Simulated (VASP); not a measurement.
# Cr (Cmmm) in VASP: single point with PBE

Aim: the single point of Cr with PBE.

Everything below comes from runs of VASP 6.6.1. Logs are shortened: lines on timing, memory, paths and dates and some standing lists are left out, and cuts for length are marked.

## (1) The cell of the first run

Symmetry: Cmmm, No. 65, orthorhombic system. Conventional cell: a = 2.406 Å, b = 4.563 Å, c = 2.242 Å, α = 90.00°, β = 90.00°, γ = 90.00°. Within 3.0 Å of Cr (site symmetry mmm) lie 8 Cr at 2.24 to 2.58 Å.

## (2) Single point, PBE

The input, INCAR:

```
PREC = Accurate
ENCUT = 520
EDIFF = 1E-6
ISMEAR = 0
SIGMA = 0.1
LREAL = F
LASPH = T
NELM = 80
ALGO = Fast
ISIF = 2
LWAVE = F
LCHARG = T
GGA = PE
LELF = T
LVHAR = T
NBANDS = 12
```

The input, KPOINTS:

```
Automatic mesh
0
Gamma
  20 20 18
```

The input, POSCAR:

```
Cr
1.0
    1.2028230342     -2.2813414293      0.0000000000
    1.2028230342      2.2813414293      0.0000000000
    0.0000000000      0.0000000000      2.2421601491
Cr
1
Direct
    0.0000000000      0.0000000000      0.0000000000
```

Potentials or basis: VASP PAW PBE potentials, release 64 (Cr_pv).

Launch:

```console
$ cat potpaw_PBE.64/Cr_pv/POTCAR > POTCAR
$ mpirun -np 1 vasp_std > vasp.out
```

OUTCAR:

```text
PREC = Accurate
   ENCUT = 520
   EDIFF = 1E-6
   ISMEAR = 0
   LREAL = F
   LASPH = T
   NELM = 80
   ISIF = 2
   GGA = PE

 ion  position               nearest neighbor table
   1  0.000  0.000  0.000-

  LATTYP: Found a base centered orthorhombic cell.
 ALAT       =     2.4056460684
 B/A-ratio  =     1.8966559206
 C/A-ratio  =     0.9320407430

  Lattice vectors:

 A1 = (   1.2028230342,  -2.2813414293,   0.0000000000)
 A2 = (   1.2028230342,   2.2813414293,   0.0000000000)
 A3 = (   0.0000000000,   0.0000000000,   2.2421601491)

Analysis of symmetry for initial positions (statically):
=====================================================================
 Subroutine PRICEL returns:
 Original cell was already a primitive cell.

 Routine SETGRP: Setting up the symmetry group for a
 base centered orthorhombic supercell.

 Subroutine GETGRP returns: Found  8 space group operations
 (whereof  8 operations were pure point group operations)
 out of a pool of  8 trial point group operations.

The static configuration has the point symmetry D_2h.

Analysis of symmetry for dynamics (positions and initial velocities):
=====================================================================
 Subroutine PRICEL returns:
 Original cell was already a primitive cell.

 Routine SETGRP: Setting up the symmetry group for a
 base centered orthorhombic supercell.

 Subroutine GETGRP returns: Found  8 space group operations
 (whereof  8 operations were pure point group operations)
 out of a pool of  8 trial point group operations.

The dynamic configuration has the point symmetry D_2h.

 Subroutine INISYM returns: Found  8 space group operations
 (whereof  8 operations are pure point group operations),
 and found     1 'primitive' translations

----------------------------------------------------------------------------------------

                                     Primitive cell

  volume of cell :      12.3052

  direct lattice vectors                    reciprocal lattice vectors
     1.202823034 -2.281341429  0.000000000     0.415688747 -0.219169298  0.000000000
     1.202823034  2.281341429  0.000000000     0.415688747  0.219169298  0.000000000
     0.000000000  0.000000000  2.242160149     0.000000000  0.000000000  0.445998472

  length of vectors
     2.579011820  2.579011820  2.242160149     0.469927990  0.469927990  0.445998472

[... 79 lines left out ...]
   LREAL  =      F    real-space projection
   EDIFFG = 0.1E-04   stopping-criterion for IOM
   NSW    =      0    number of steps for IOM
   IBRION =     -1    ionic relax: 0-MD 1-quasi-New 2-CG
   NFREE  =      0    steps in history (QN), initial steepest desc. (CG)
   ISIF   =      2    stress and relaxation
   ISYM   =      2    0-nonsym 1-usesym 2-fastsym
   POTIM  = 0.5000    time-step for ionic-motion
   TEBEG  =    0.0;   TEEND  =   0.0 temperature during run
   PSTRESS=    0.0 pullay stress
   NELECT =      12.0000    total number of electrons
   NUPDOWN=      -1.0000    fix difference up-down
   EMIN   =  10.00;   EMAX   =-10.00  energy-range for DOS
   EFERMI =   0.00;   METHOD = LEGACY
   ISMEAR =     0;   SIGMA  =   0.10  broadening in eV -4-tet -1-fermi 0-gaus
   EFERMI_NEDOS =   21; number of points for ismear=-14 and -15
   IALGO  =     68    algorithm
   IMIX   =      4    mixing-type and parameters
     AMIX     =   0.40;   BMIX     =  1.00
     AMIX_MAG =   1.60;   BMIX_MAG =  1.00
  volume/ion in A,a.u.               =      12.31        83.04
  Fermi-wavevector in a.u.,A,eV,Ry     =   1.623450  3.067876 35.859396  2.635591
  Thomas-Fermi vector in A             =   2.716898
   LORBIT       =      0    0 simple, 1 ext, 2 COOP (PROOUT), +10 PAW based schemes
   GGA     = PE    functional components
   LHFCALC =     F    Hartree Fock is set to
   AEXX    =    0.0000 exact exchange contribution
   IVDW    =     0    specifies the selected vdW correction
   LEPSILON=     F    determine dielectric tensor
   LRPA    =     F    only Hartree local field effects (RPA)
 non-spin polarized calculation
 RMM-DIIS sequential band-by-band and
 Gauss-broadening in eV      SIGMA  =   0.10
  energy-cutoff  :      520.00
  volume of cell :       12.31
 maximum number of plane-waves:       348
   NGX =  9   NGY =  9   NGZ =  9

 number of electron      11.9999996 magnetization

 Free energy of the ion-electron system (eV)
  ---------------------------------------------------
  ext. energy  EPLUGINS =         0.00000000
  ---------------------------------------------------
  free energy    TOTEN  =        -8.78252705 eV

  energy without entropy =       -8.77723031  energy(sigma->0) =       -8.77987868

 E-fermi :  10.1496     XC(G=0): -13.2186

 val. band max:       10.1487923003   @ k =  -0.3000   0.2500   0.3333
 cond. band min:      10.1496860487   @ k =   0.0500   0.0000   0.0000
 fundamental gap:      0.0008937484
 Fermi energy:        10.1495864323

 k-point     1 :       0.0000    0.0000    0.0000
  band No.  band energies     occupation
      1     -32.5229      2.00000
      2     -32.3867      2.00000
      3     -32.1826      2.00000
      4       2.6122      2.00000
      5       6.8479      2.00000
      6       8.8379      2.00000
      7      10.2069      0.41734
      8      12.7017      0.00000
      9      12.9076      0.00000
     10      17.6605      0.00000
     11      28.5614      0.00000
     12      31.7867      0.00000
[... 331 lines left out ...]
 k-point    24 :      -0.3500    0.0500    0.0000
  band No.  band energies     occupation
      1     -33.0436      2.00000
      2     -32.6552      2.00000
      3     -32.1172      2.00000
      4       5.6412      2.00000
      5       7.4133      2.00000
      6       8.9283      2.00000
      7      11.6046      0.00000
      8      11.6797      0.00000
      9      12.4676      0.00000
     10      17.6589      0.00000
     11      22.6149      0.00000
     12      26.0358      0.00000

 [... further k-points ...]
[... 5 lines left out ...]
  --------------------------------------------------------------------------------------
  -------------------------------------------------------------------------------------
  Total       -0.0280202     -0.0265977      0.0020682     -0.0000000      0.0000000      0.0000000
  in kB       -3.6483214     -3.4631042      0.2692866     -0.0000000      0.0000000      0.0000000
  external PRESSURE =      -2.2807130 kB  Pullay stress =       0.0000000 kB

 VOLUME and BASIS-vectors are now :
 -----------------------------------------------------------------------------
  energy-cutoff  :      520.00
  volume of cell :       12.31
      direct lattice vectors                 reciprocal lattice vectors
     1.202823034 -2.281341429  0.000000000     0.415688747 -0.219169298  0.000000000
     1.202823034  2.281341429  0.000000000     0.415688747  0.219169298  0.000000000
     0.000000000  0.000000000  2.242160149     0.000000000  0.000000000  0.445998472

 POSITION                                       TOTAL-FORCE (eV/Angst)
 -----------------------------------------------------------------------------------
      0.00000      0.00000      0.00000         0.000000     -0.000000      0.000000
 -----------------------------------------------------------------------------------
    total drift:                                0.000000      0.000000      0.000000

  FREE ENERGIE OF THE ION-ELECTRON SYSTEM (eV)
  ---------------------------------------------------
  free  energy   TOTEN  =        -8.7825270468 eV

  energy  without entropy=       -8.7772303092  energy(sigma->0) =       -8.77987868
```

OSZICAR:

```text
N       E                     dE             d eps       ncg     rms          rms(c)
DAV:   1     0.828932673285E+02    0.82893E+02   -0.71484E+03 26784   0.118E+03
DAV:   2    -0.865338275799E+01   -0.91547E+02   -0.88075E+02 27168   0.296E+02
DAV:   3    -0.994338711532E+01   -0.12900E+01   -0.12818E+01 29200   0.426E+01
DAV:   4    -0.995056578131E+01   -0.71787E-02   -0.71784E-02 28324   0.318E+00
DAV:   5    -0.995065982044E+01   -0.94039E-04   -0.94039E-04 29280   0.336E-01    0.110E+01
RMM:   6    -0.879792277588E+01    0.11527E+01   -0.30717E+00 28246   0.205E+01    0.149E+00
RMM:   7    -0.878854787740E+01    0.93749E-02   -0.57873E-02 29743   0.287E+00    0.886E-01
RMM:   8    -0.878277211660E+01    0.57758E-02   -0.82081E-03 30485   0.960E-01    0.188E-01
RMM:   9    -0.878254984831E+01    0.22227E-03   -0.20311E-03 30256   0.589E-01    0.598E-02
RMM:  10    -0.878252880982E+01    0.21038E-04   -0.19390E-04 31945   0.206E-01    0.959E-03
RMM:  11    -0.878252901788E+01   -0.20806E-06   -0.41901E-05 31293   0.902E-02    0.503E-03
RMM:  12    -0.878252660972E+01    0.24082E-05   -0.46363E-06 23461   0.318E-02    0.229E-03
RMM:  13    -0.878252704682E+01   -0.43710E-06   -0.17489E-06 18947   0.186E-02
   1 F= -.87825270E+01 E0= -.87798787E+01  d E =-.529674E-02
```

Wall time 2.2 min (1 thread of Intel Xeon Platinum 8259CL at 2.50GHz (Skylake/Cascade Lake), shared host); peak memory 0.26 GiB.

What came out:

```
Free energy            : -8.7825 eV
Pressure               : -0.2 GPa
Band gap on the k mesh : zero (band 6 reaches 10.73 eV, above the bottom of band 7 at 9.70 eV)
```

Stress tensor (GPa, compression positive):
```
-0.36  0.00  0.00
 0.00 -0.35  0.00
 0.00  0.00  0.03
```

Caveat: the run has no spin polarisation. Spin polarisation is off, so any magnetic state and its effect on volume and gap are missing.
